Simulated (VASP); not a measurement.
## Ir: single point with PBE

Crystal: Ir.

```xyz
6
Lattice="2.7366 0.0000 0.0000 -1.3683 2.3700 0.0000 0.0000 0.0000 13.4133" Properties=species:S:1:pos:R:3 pbc="T T T"
Ir    0.0000    0.0000    0.0000
Ir    0.0000    1.5800    2.2485
Ir    1.3683    0.7900    4.4581
Ir    0.0000    0.0000    6.7066
Ir    1.3683    0.7900    8.9551
Ir    0.0000    1.5800   11.1648
```

This isn't the form of Ir at room conditions, which is fcc.

```yaml
Program: VASP 6.6.1
Task: single point
Functional: PBE
Potentials_or_basis: VASP PAW PBE potentials, release 64 (Ir)
Cutoff: 400 eV
k_mesh: 21 × 21 × 6
Occupations: methfessel-paxton, width 0.1 eV
Spin: no spin polarisation
Dipole_correction: no
Further_INCAR_settings: ALGO = Normal; EDIFF = 1e-06; NBANDS = 36
```

```
Pressure               : 0.9 GPa
Largest force          : 0.010 eV/Å
Band gap on the k mesh : zero (bands 27 and 28 overlap by 2.75 eV)
```

Forces on the atoms (eV/Å):
```
Ir   0.000  0.000  0.000
Ir   0.000  0.000 -0.010
Ir   0.000  0.000  0.010
Ir   0.000  0.000  0.000
Ir   0.000  0.000 -0.010
Ir   0.000  0.000  0.010
```

Stress tensor (GPa, compression positive):
```
1.01 0.00 0.00
0.00 1.01 0.00
0.00 0.00 0.80
```

Levels at points of the mesh, in eV from the Fermi level:
```tsv
k point	band 22	band 23	band 24	band 25	band 26	band 27	band 28	band 29	band 30	band 31
(0.00, 0.00, 0.00)	-3.20	-3.20	-1.50	-1.50	-1.48	-1.48	-0.98	-0.98	-0.72	-0.30
(0.00, 0.00, 0.50)	-3.35	-1.74	-1.74	-1.45	-1.45	-1.45	-1.45	-0.77	-0.77	-0.77
```

Wall time 4 min on 1 thread of Oxide Virtual Turin-like Processor, with other jobs on the host, peak memory 0.36 GiB.

Caveat: spin-orbit coupling is left out, which moves the levels of the heavy elements.
